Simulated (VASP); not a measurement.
Here is a VASP 6.6.1 calculation.

Contents of INCAR:

```
PREC = Accurate
ENCUT = 520
EDIFF = 1E-7
ISMEAR = 0
SIGMA = 0.15
LREAL = False
LASPH = True
NELM = 60
ALGO = Fast
ISIF = 2
LWAVE = False
LCHARG = False
GGA = PE
NBANDS = 34
```

KPOINTS

```
Automatic mesh
0
Gamma
  12 12 12
```

POSCAR

```
CoW3
1.0
    3.8017272066      0.0000000000      0.0000000000
    0.0000000000      3.8017272066      0.0000000000
    0.0000000000      0.0000000000      4.0941677610
Co W
1 3
Direct
    0.0000000000      0.0000000000      0.0000000000
    0.0000000000      0.5000000000      0.5000000000
    0.5000000000      0.0000000000      0.5000000000
    0.5000000000      0.5000000000      0.0000000000
```

Potentials or basis: VASP PAW PBE potentials, release 64 (Co, W_sv).

The run is started by

```bash
$ cat potpaw_PBE.64/Co/POTCAR potpaw_PBE.64/W_sv/POTCAR > POTCAR
$ mpirun -np 1 vasp_std > vasp.out
```

(1) Predict the pressure.

(2) Predict the band gap on the k mesh.

Results:

(1) 1.3 GPa.

(2) zero (an odd number of electrons rules out a gap without spin polarisation).

Caveat: the cell differs from its parent crystal (strain -0.025 along x and y, +0.050 along z); spin-orbit coupling is left out, which moves the levels of the heavy elements; the run has no spin polarisation.

Cost: the PBE single point behind this (4 atoms in its input) needed 3.5 min on one MPI rank of Intel Xeon 6975P-C (Granite Rapids). The host was shared with other jobs, which can slow a run.
